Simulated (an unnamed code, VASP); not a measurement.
## Na in VASP and in the unnamed code

Contents of INCAR:

```
SYSTEM = Na
ALGO = Normal ; EDIFF = 1E-6
ENCUT = 520 ; GGA = CA
ISIF = 2 ; ISMEAR = -1
LASPH = .True. ; LCHARG = .True.
LELF = .True. ; LREAL = .False.
LVHAR = .True. ; LWAVE = .False.
NBANDS = 10 ; NELM = 100
PREC = Accurate ; SIGMA = 0.1
```

File KPOINTS:

```
k-points
0
Gamma
  12 12 12
  0 0 0
```

Contents of POSCAR:

```
Na
1.0
    0.0000000000      2.4882717766      2.4882717766
    2.4882717766      0.0000000000      2.4882717766
    2.4882717766      2.4882717766      0.0000000000
Na
1
Direct
    0.0000000000      0.0000000000      0.0000000000
```

Input for the unnamed code:

```yaml
crystal:
  lattice:
    - [0.0, 2.4882717766, 2.4882717766]
    - [2.4882717766, 0.0, 2.4882717766]
    - [2.4882717766, 2.4882717766, 0.0]
  atoms:
    - { symbol: Na, position: [0.0, 0.0, 0.0] }
hamiltonian:
  xc: lda
  pseudopotentials:
    kind: paw
    paw:
      Na: "pseudopotentials/Na.paw"
basis:
  ecutwfc: 420
  fft_grid_basis: typed
kpoints:
  mp_grid: { grid: [12, 12, 12], shift: [0, 0, 0] }
magnetization:
  spin_polarized: false
scf:
  occupations: { method: fermi_dirac, width: 0.1 }
  lower_state_search: "off"
output:
  stress: true
  write_density: true
  write_potential: true
  elf: true
  volumetric_format: npy
```

Alike in both runs: task single point; functional LDA; k mesh 12 × 12 × 12; occupations fermi-dirac, width 0.1 eV; no spin polarisation.

|  | VASP | unnamed code |
| --- | --- | --- |
| version | VASP 6.6.1 | unnamed code |
| potentials or method | VASP PAW LDA potentials, release 64 (Na_pv), cutoff 520 eV | plane waves (420 eV) with PAW, scalar-relativistic |
| valence electrons in the cell | 7 | 9 |

```tsv
	VASP	unnamed code	unnamed code less VASP
pressure (GPa)	0.8	0.8	+0.04
```

LDA's correlation is that of Perdew and Zunger in VASP and of Perdew and Wang (1992) in the unnamed code. VASP's potentials hold 7 valence electrons a cell and the unnamed code's 9, so a difference there can come from the potentials and not from the codes.
